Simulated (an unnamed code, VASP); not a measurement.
## One calculation of CaGe4N, two programs

```
CELL_PARAMETERS angstrom
5.23605 0.00000 0.00000
-2.61802 4.53455 0.00000
0.00000 0.00000 4.91026
ATOMIC_POSITIONS crystal
Ca 0.00000 0.00000 0.00000
Ge 0.33333 0.66667 0.00000
Ge 0.66667 0.33333 0.00000
Ge 0.33333 0.66667 0.50000
Ge 0.66667 0.33333 0.50000
N 0.00000 0.00000 0.50000
```

Alike in both runs: functional PBE; k mesh 6 × 6 × 2; occupations gaussian, width 0.1 eV; no spin polarisation.

The unnamed code relaxed the structure, and its values are those at the end. VASP's run is a single point on that final structure, the one shown.

|  | VASP | unnamed code |
| --- | --- | --- |
| version | VASP 6.6.1 | unnamed code |
| potentials or method | VASP PAW PBE potentials, release 64 (Ca_sv, Ge_d, N) | scalar-relativistic, plane waves, PAW |
| plane-wave cutoff (eV) | 520 | 420 |
| valence electrons in the cell | 71 | 71 |

The unnamed code gave:

| Item | Value |
| --- | --- |
| gap on the k mesh at the Fermi level (eV) | none |
| pressure (GPa) | 0.1 |

Problem. Which values does VASP return?

Solution. gap on the k mesh at the Fermi level (eV): none; pressure (GPa): 0.2.

A gap of «none» marks a metal or a gap that the smearing closes.

The k mesh is coarse, so the values compare programs but aren't converged.

Cost of the runs:

- unnamed code: 165 s of wall time on 1 thread of an Intel Xeon at 2.5 GHz (Skylake/Cascade Lake), started by `dft run input.yaml --threads 1 --pin off --max-ram 2560MiB --backend cpu --events-out ev --progress --plain --runs-dir out`.

Each run was timed once on a host shared with other jobs, which can slow it. The unnamed code's time covers its whole relaxation, of 19 steps. The unnamed code was a development build.
